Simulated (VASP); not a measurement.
# CuSn8O16 (a cell with a defect) in VASP: single point with PBE

Aim: the single point of CuSn8O16 (a cell with a defect) with PBE.

All numbers are computed with VASP 6.6.1; they aren't measurements. Logs are shortened: lines on timing, memory, paths and dates and some standing lists are left out, and cuts for length are marked.

## Step 1: The cell of the first run

The cell holds a defect, 25 atoms: a = 6.827 Å, b = 6.827 Å, c = 6.476 Å, α = 90.00°, β = 90.00°, γ = 90.00°.

## Step 2: Single point, PBE

File INCAR:

```
SYSTEM = CuSn8O16
ALGO     = Normal         ! electronic algorithm
EDIFF    = 1E-6           ! SCF threshold, eV
ENCUT    = 520            ! plane-wave cutoff, eV
GGA      = PE             ! functional
GGA_COMPAT= .FALSE.      
ISIF     = 2              ! what is computed and relaxed
ISMEAR   = -1             ! smearing method
LASPH    = .TRUE.         ! aspherical terms in the spheres
LCHARG   = .FALSE.        ! write CHGCAR
LREAL    = .FALSE.        ! projectors in reciprocal space
LWAVE    = .FALSE.        ! write WAVECAR
NBANDS   = 128            ! bands
NELECT   = 218.0        
NELM     = 120            ! most SCF steps
PREC     = Accurate       ! precision mode
SIGMA    = 0.01           ! smearing width, eV
```

File KPOINTS:

```
Automatic mesh
0
Gamma
  1 1 1
  0.25 0.25 0.25
```

File POSCAR:

```
CuSn8O16
1.0
    4.8274600300      4.8274600300      0.0000000000
   -4.8274600300      4.8274600300      0.0000000000
    0.0000000000      0.0000000000      6.4759066800
Sn O Cu
8 16 1
Direct
    0.0069554879      0.4966796703      0.2541267918
    0.4932196234      0.0029835394      0.2538396883
   -0.0044021534     -0.0076284895      0.0109652461
    0.5035929973      0.5071543569      0.0111106417
   -0.0207868568      0.5183686248      0.7529607838
    0.5206117373     -0.0186020483      0.7522856636
   -0.0009071265     -0.0030503907      0.4988775257
    0.5018466538      0.5028100029      0.4989808483
    0.0058987028      0.8022900676      0.2560384809
    0.4955053279      0.3079291761      0.2532565100
    0.0047169697      0.1917485885      0.2531331467
    0.4939335503      0.6973527682      0.2559106171
    0.3062460689     -0.0013436325     -0.0023214299
    0.8063150199      0.5048667065      0.0106086631
    0.1931340815      0.5051597999     -0.0018946046
    0.6932803253     -0.0073690532      0.0100169063
   -0.0084803842      0.8141143518      0.7533153525
    0.5229363765      0.3050121015      0.7563889186
   -0.0226186015      0.1945737733      0.7557266911
    0.5088336063      0.6854943134      0.7534622365
    0.3079128172     -0.0026122161      0.5096762069
    0.8050779493      0.5038528556      0.4972905587
    0.1927445126      0.4984518195      0.5102367252
    0.6953373764     -0.0016681334      0.4968852986
    0.2499723933      0.2503387827     -0.2303482923
```

Potentials or basis: VASP PAW PBE potentials, release 64 (Sn_d, O, Cu).

Run with:

```console
> cat potpaw_PBE.64/Sn_d/POTCAR potpaw_PBE.64/O/POTCAR potpaw_PBE.64/Cu/POTCAR > POTCAR
> mpirun -np 1 vasp_std > vasp.out
```

OUTCAR:

```text
SYSTEM = CuSn8O16
   EDIFF = 1E-6
   ENCUT = 520
   GGA = PE
   ISIF = 2
   ISMEAR = -1
   LASPH = .TRUE.
   LREAL = .FALSE.
   NELECT = 218.0
   NELM = 120
   PREC = Accurate

 ion  position               nearest neighbor table
   1  0.007  0.497  0.254-  11 2.08   9 2.09  23 2.09  14 2.09  15 2.09  22 2.09   5 3.24   5 3.25
                             8 3.73   3 3.73   4 3.74
   2  0.493  0.003  0.254-  10 2.08  21 2.08  12 2.09  16 2.09  13 2.09  24 2.09   6 3.24   6 3.26
                             7 3.73   4 3.73   3 3.74
   3  0.996  0.992  0.011-   9 2.05  16 2.06  17 2.07  11 2.08  13 2.12  19 2.16  25 2.93   7 3.16
                             7 3.32   5 3.64   6 3.65   1 3.73   2 3.74
   4  0.504  0.507  0.011-  12 2.05  20 2.07  14 2.07  10 2.08  15 2.12  18 2.15  25 2.92   8 3.16
                             8 3.32   6 3.65   5 3.65   2 3.73   1 3.74
   5  0.979  0.518  0.753-  17 2.02  22 2.04  14 2.05  23 2.15  15 2.16  19 2.21  25 2.60   1 3.24
                             1 3.25   3 3.64   8 3.65   4 3.65   7 3.66
   6  0.521  0.981  0.752-  20 2.02  24 2.04  16 2.04  21 2.14  13 2.16  18 2.21  25 2.61   2 3.24
                             2 3.26   4 3.65   3 3.65   7 3.66   8 3.66
   7  0.999  0.997  0.499-   9 2.06  17 2.07  24 2.07  11 2.07  21 2.11  19 2.15  25 3.00   3 3.16
                             3 3.32   6 3.66   5 3.66   2 3.73
   8  0.502  0.503  0.499-  12 2.06  20 2.07  22 2.07  10 2.07  23 2.11  18 2.15  25 3.00   4 3.16
                             4 3.32   5 3.65   6 3.66   1 3.73
   9  0.006  0.802  0.256-   3 2.05   7 2.06   1 2.09
  10  0.496  0.308  0.253-   8 2.07   4 2.08   2 2.08
  11  0.005  0.192  0.253-   7 2.07   3 2.08   1 2.08
  12  0.494  0.697  0.256-   4 2.05   8 2.06   2 2.09
  13  0.306  0.999  0.998-   2 2.09   3 2.12   6 2.16  25 2.30
  14  0.806  0.505  0.011-   5 2.05   4 2.07   1 2.09
  15  0.193  0.505  0.998-   1 2.09   4 2.12   5 2.16  25 2.32
  16  0.693  0.993  0.010-   6 2.04   3 2.06   2 2.09
  17  0.992  0.814  0.753-   5 2.02   3 2.07   7 2.07
  18  0.523  0.305  0.756-  25 1.90   8 2.15   4 2.15   6 2.21
  19  0.977  0.195  0.756-  25 1.90   7 2.15   3 2.16   5 2.21
  20  0.509  0.685  0.753-   6 2.02   4 2.07   8 2.07
  21  0.308  0.997  0.510-   2 2.08   7 2.11   6 2.14
  22  0.805  0.504  0.497-   5 2.04   8 2.07   1 2.09
  23  0.193  0.498  0.510-   1 2.09   8 2.11   5 2.15
  24  0.695  0.998  0.497-   6 2.04   7 2.07   2 2.09
  25  0.250  0.250  0.770-  19 1.90  18 1.90  13 2.30  15 2.32   5 2.60   6 2.61   4 2.92   3 2.93
                             8 3.00   7 3.00

  LATTYP: Found a simple tetragonal cell.
 ALAT       =     6.8270594462
 C/A-ratio  =     0.9485645659

  Lattice vectors:

 A1 = (   4.8274600300,   4.8274600300,   0.0000000000)
 A2 = (  -4.8274600300,   4.8274600300,   0.0000000000)
 A3 = (   0.0000000000,   0.0000000000,   6.4759066800)

Analysis of symmetry for initial positions (statically):
=====================================================================
 Subroutine PRICEL returns:
 Original cell was already a primitive cell.

 Routine SETGRP: Setting up the symmetry group for a
 simple tetragonal supercell.

 Subroutine GETGRP returns: Found  1 space group operations
 (whereof  1 operations were pure point group operations)
 out of a pool of 16 trial point group operations.

The static configuration has the point symmetry C_1 .

Analysis of symmetry for dynamics (positions and initial velocities):
=====================================================================
 Subroutine PRICEL returns:
 Original cell was already a primitive cell.

 Routine SETGRP: Setting up the symmetry group for a
 simple tetragonal supercell.

 Subroutine GETGRP returns: Found  1 space group operations
 (whereof  1 operations were pure point group operations)
 out of a pool of 16 trial point group operations.

The dynamic configuration has the point symmetry C_1 .

 Subroutine INISYM returns: Found  1 space group operations
 (whereof  1 operations are pure point group operations),
 and found     1 'primitive' translations

----------------------------------------------------------------------------------------

                                     Primitive cell

  volume of cell :     301.8339

  direct lattice vectors                    reciprocal lattice vectors
     4.827460030  4.827460030  0.000000000     0.103574136  0.103574136  0.000000000
    -4.827460030  4.827460030  0.000000000    -0.103574136  0.103574136  0.000000000
     0.000000000  0.000000000  6.475906680     0.000000000  0.000000000  0.154418532

  length of vectors
     6.827059446  6.827059446  6.475906680     0.146475947  0.146475947  0.154418532

  position of ions in fractional coordinates (direct lattice)
     0.006955488  0.496679670  0.254126792
     0.493219623  0.002983539  0.253839688
     0.995597847  0.992371510  0.010965246
     0.503592997  0.507154357  0.011110642
     0.979213143  0.518368625  0.752960784
     0.520611737  0.981397952  0.752285664
[... 17 lines left out ...]
     0.695337376  0.998331867  0.496885299
     0.249972393  0.250338783  0.769651708

  ion indices of the primitive-cell ions
   primitive index   ion index
                 1           1
                 2           2
                 3           3
                 4           4
                 5           5
                 6           6
[... 17 lines left out ...]
                24          24
                25          25

----------------------------------------------------------------------------------------

 KPOINTS: Automatic mesh

Automatic generation of k-mesh.
 Grid dimensions read from file:
 generate k-points for:    1    1    1

 Generating k-lattice:

  Cartesian coordinates                     Fractional coordinates (reciprocal lattice)
     0.103574136  0.103574136  0.000000000     1.000000000  0.000000000  0.000000000
    -0.103574136  0.103574136  0.000000000     0.000000000  1.000000000  0.000000000
     0.000000000  0.000000000  0.154418532     0.000000000  0.000000000  1.000000000

  Length of vectors
     0.146475947  0.146475947  0.154418532

  Shift w.r.t. Gamma in fractional coordinates (k-lattice)
     0.250000000  0.250000000  0.250000000

 Subroutine IBZKPT returns following result:
 ===========================================

 Found      4 irreducible k-points:

 Following reciprocal coordinates:
            Coordinates               Weight
  0.250000  0.250000  0.250000      2.000000
 -0.250000  0.250000  0.250000      2.000000
 -0.250000 -0.250000  0.250000      2.000000
  0.250000 -0.250000  0.250000      2.000000
   k-points           NKPTS =      4   k-points in BZ     NKDIM =      4   number of bands    NBANDS=    128
   number of dos      NEDOS =    301   number of ions     NIONS =     25
   total plane-waves  NPLWV = 139968
   dimension x,y,z NGX =    54 NGY =   54 NGZ =   48
   dimension x,y,z NGXF=   108 NGYF=  108 NGZF=   96
   ions per type =               8  16   1
   NGX,Y,Z   is equivalent  to a cutoff of  13.15, 13.15, 12.32 a.u.
   NGXF,Y,Z  is equivalent  to a cutoff of  26.30, 26.30, 24.64 a.u.
 SYSTEM =  CuSn8O16
   PREC   = accura    normal or accurate (medium, high low for compatibility)
   ISTART =      0    job   : 0-new  1-cont  2-samecut
   ICHARG =      2    charge: 1-file 2-atom 10-const
   ISPIN  =      1    spin polarized calculation?
   LNONCOLLINEAR =      F non collinear calculations
   LSORBIT =      F    spin-orbit coupling
   LASPH  =      T    aspherical Exc in radial PAW
   ENCUT  =  520.0 eV  38.22 Ry    6.18 a.u.  12.69 12.69 12.04*2*pi/ulx,y,z
   NELM   =    120;   NELMIN=  2; NELMDL= -5     # of ELM steps
   EDIFF  = 0.1E-05   stopping-criterion for ELM
   LREAL  =      F    real-space projection
[... 7 lines left out ...]
   TEBEG  =    0.0;   TEEND  =   0.0 temperature during run
   PSTRESS=    0.0 pullay stress
   NELECT =     218.0000    total number of electrons
   NUPDOWN=      -1.0000    fix difference up-down
   EMIN   =  10.00;   EMAX   =-10.00  energy-range for DOS
   EFERMI =   0.00;   METHOD = LEGACY
   ISMEAR =    -1;   SIGMA  =   0.01  broadening in eV -4-tet -1-fermi 0-gaus
   EFERMI_NEDOS =   21; number of points for ismear=-14 and -15
   IALGO  =     38    algorithm
   IMIX   =      4    mixing-type and parameters
     AMIX     =   0.40;   BMIX     =  1.00
     AMIX_MAG =   1.60;   BMIX_MAG =  1.00
  volume/ion in A,a.u.               =      12.07        81.48
  Fermi-wavevector in a.u.,A,eV,Ry     =   1.468828  2.775683 29.353976  2.157456
  Thomas-Fermi vector in A             =   2.584279
   LORBIT       =      0    0 simple, 1 ext, 2 COOP (PROOUT), +10 PAW based schemes
   GGA     = PE    functional components
   LHFCALC =     F    Hartree Fock is set to
   AEXX    =    0.0000 exact exchange contribution
   IVDW    =     0    specifies the selected vdW correction
   LEPSILON=     F    determine dielectric tensor
   LRPA    =     F    only Hartree local field effects (RPA)
 non-spin polarized calculation
  energy-cutoff  :      520.00
  volume of cell :      301.83
 maximum number of plane-waves:      8114
 NGX is ok and might be reduce to    50

 number of electron     218.0000011 magnetization

 Free energy of the ion-electron system (eV)
  ---------------------------------------------------
  ext. energy  EPLUGINS =         0.00000000
  ---------------------------------------------------
  free energy    TOTEN  =      -158.19453118 eV

  energy without entropy =     -158.19453118  energy(sigma->0) =     -158.19453118

 E-fermi :   7.9079     XC(G=0): -11.2155

 val. band max:        7.5883267345   @ k =   0.2500  -0.2500   0.2500
 cond. band min:       8.5389114880   @ k =   0.2500  -0.2500   0.2500
 fundamental gap:      0.9505847535
 Fermi energy:         7.9078691617

 k-point     1 :       0.2500    0.2500    0.2500
  band No.  band energies     occupation
      1     -14.9318      2.00000
      2     -14.8845      2.00000
      3     -14.8287      2.00000
      4     -14.7955      2.00000
      5     -14.7861      2.00000
      6     -14.7017      2.00000
[... 113 lines left out ...]
    120      13.0096      0.00000
    121      13.4259      0.00000

 k-point     2 :      -0.2500    0.2500    0.2500
  band No.  band energies     occupation
      1     -14.9325      2.00000
      2     -14.8825      2.00000
      3     -14.8334      2.00000
      4     -14.7957      2.00000
      5     -14.7833      2.00000
      6     -14.7016      2.00000
[... 113 lines left out ...]
    120      12.9709      0.00000
    121      13.4559      0.00000

 k-point     3 :      -0.2500   -0.2500    0.2500
  band No.  band energies     occupation
      1     -14.9320      2.00000
      2     -14.8843      2.00000
      3     -14.8303      2.00000
      4     -14.7956      2.00000
      5     -14.7840      2.00000
      6     -14.7023      2.00000
[... 113 lines left out ...]
    120      13.0087      0.00000
    121      13.4261      0.00000

 k-point     4 :       0.2500   -0.2500    0.2500
  band No.  band energies     occupation
      1     -14.9327      2.00000
      2     -14.8824      2.00000
      3     -14.8306      2.00000
      4     -14.7954      2.00000
      5     -14.7862      2.00000
      6     -14.7019      2.00000
[... 113 lines left out ...]
    120      12.9809      0.00000
    121      13.4532      0.00000
 [bands above 121 left out]

------------------------ aborting loop because EDIFF is reached ----------------------------------------

  FORCE on cell =-STRESS in cart. coord.  units (eV):
  Direction    XX          YY          ZZ          XY          YZ          ZX
  --------------------------------------------------------------------------------------
  -------------------------------------------------------------------------------------
  Total        0.7063703      0.8844346     -0.5512205     -2.5730278      0.0256689     -0.0503082
  in kB        3.7495149      4.6947058     -2.9259574    -13.6579999      0.1362542     -0.2670430
  external PRESSURE =       1.8394211 kB  Pullay stress =       0.0000000 kB

 VOLUME and BASIS-vectors are now :
 -----------------------------------------------------------------------------
  energy-cutoff  :      520.00
  volume of cell :      301.83
      direct lattice vectors                 reciprocal lattice vectors
     4.827460030  4.827460030  0.000000000     0.103574136  0.103574136  0.000000000
    -4.827460030  4.827460030  0.000000000    -0.103574136  0.103574136  0.000000000
     0.000000000  0.000000000  6.475906680     0.000000000  0.000000000  0.154418532

 POSITION                                       TOTAL-FORCE (eV/Angst)
 -----------------------------------------------------------------------------------
     -2.36412      2.43128      1.64570        -0.002065      0.002263      0.011334
      2.36660      2.39540      1.64384        -0.000991     -0.004906     -0.015144
      0.01558      9.59684      0.07101         0.010945      0.047143     -0.021723
     -0.01719      4.87934      0.07195         0.020177      0.003810     -0.024940
      2.22471      7.22952      4.87610         0.034975     -0.020009      0.004296
     -2.22443      7.25089      4.87173        -0.034506      0.014864      0.007284
[... 17 lines left out ...]
     -1.46269      8.17612      3.21778         0.012454      0.005105     -0.004611
     -0.00177      2.41523      4.98419         0.013776      0.001570      0.006771
 -----------------------------------------------------------------------------------
    total drift:                               -0.000549      0.000201     -0.001772

  FREE ENERGIE OF THE ION-ELECTRON SYSTEM (eV)
  ---------------------------------------------------
  free  energy   TOTEN  =      -158.1945311819 eV

  energy  without entropy=     -158.1945311819  energy(sigma->0) =     -158.19453118
```

Wall time 7.5 min (1 thread of Intel Xeon 8481C, shared host); peak memory 0.4 GiB.

Results:

```
Free energy   : -158.1945 eV
Largest force : 0.099 eV/Å
```

Forces on the atoms (eV/Å):
```
Sn  -0.002  0.002  0.011
Sn  -0.001 -0.005 -0.015
Sn   0.011  0.047 -0.022
Sn   0.020  0.004 -0.025
Sn   0.035 -0.020  0.004
Sn  -0.035  0.015  0.007
Sn  -0.023 -0.007  0.020
Sn  -0.013 -0.038  0.023
O    0.012 -0.020  0.000
O    0.009 -0.031  0.006
O   -0.010  0.027 -0.005
O   -0.015  0.027  0.007
O    0.057 -0.060  0.030
O   -0.005 -0.002  0.000
O    0.030  0.029  0.014
O   -0.012  0.033  0.019
O   -0.017 -0.007 -0.002
O    0.052  0.066 -0.034
O   -0.067 -0.072  0.013
O    0.005  0.012  0.002
O   -0.027 -0.023 -0.007
O    0.019 -0.035 -0.022
O   -0.048  0.052 -0.026
O    0.012  0.005 -0.005
Cu   0.014  0.002  0.007
```

Levels at points of the mesh, in eV from the Fermi level:
| k point | band 105 | band 106 | band 107 | band 108 | band 109 | band 110 | band 111 | band 112 | band 113 | band 114 |
| --- | --- | --- | --- | --- | --- | --- | --- | --- | --- | --- |
| (0.25, 0.25, 0.25) | -1.83 | -1.62 | -1.40 | -1.03 | -0.37 | 0.70 | 2.19 | 2.34 | 2.84 | 2.93 |

Caveat: the cell carries a net charge on a neutralising background, which shifts energy and pressure; the cell is charged against a uniform background, so pressure and absolute levels hang on convention; spin-orbit coupling is left out, which moves the levels of the heavy elements.
